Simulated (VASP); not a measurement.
# Co: single point with PBE

Crystal: Co.

```
Co
1.0
     0.00000   -1.77950   -1.77950
    -3.55900   -1.77950   -1.77950
     0.00000    1.77950   -1.77950
Co
2
Direct
  0.00000 0.00000 0.00000
  0.00000 0.50000 0.50000
```

This isn't the form of Co at room conditions, which is hcp.

* Program: VASP 6.6.1
* Task: single point
* Functional: PBE
* Potentials or basis: VASP PAW PBE potentials, release 64 (Co)
* Cutoff: 520 eV
* k mesh: 14 × 8 × 11
* Occupations: fermi-dirac, width 0.05 eV
* Spin: no spin polarisation
* Dipole correction: no
* Further INCAR settings: ALGO = Normal; EDIFF = 1e-06; NBANDS = 16; ISYM = 0

- Pressure: -18.6 GPa
- Band gap on the k mesh: zero (bands 9 and 10 overlap by 1.24 eV)

Levels at points of the mesh, in eV from the Fermi level:
```tsv
k point	band 6	band 7	band 8	band 9	band 10	band 11	band 12	band 13
(0.00, 0.00, 0.00)	-1.68	-0.50	-0.50	0.28	0.49	0.49	2.72	9.86
(0.50, 0.00, 0.00)	-1.73	-0.01	-0.01	0.29	0.29	0.29	0.29	6.50
(0.00, 0.50, 0.00)	-1.20	-0.77	-0.77	-0.77	-0.77	-0.12	-0.12	19.32
(0.50, 0.50, 0.00)	-2.16	-0.99	-0.99	-0.53	-0.53	1.80	1.80	11.91
```

Run time: 3.5 min on 1 thread of Intel(R) Xeon(R) Platinum 8259CL CPU @ 2.50GHz (Skylake/Cascade Lake), on a shared host, peak memory 0.29 GiB.

Caveat: the cell stands under tension; the run has no spin polarisation. Spin polarisation is off, so any magnetic state and its effect on volume and gap are missing.
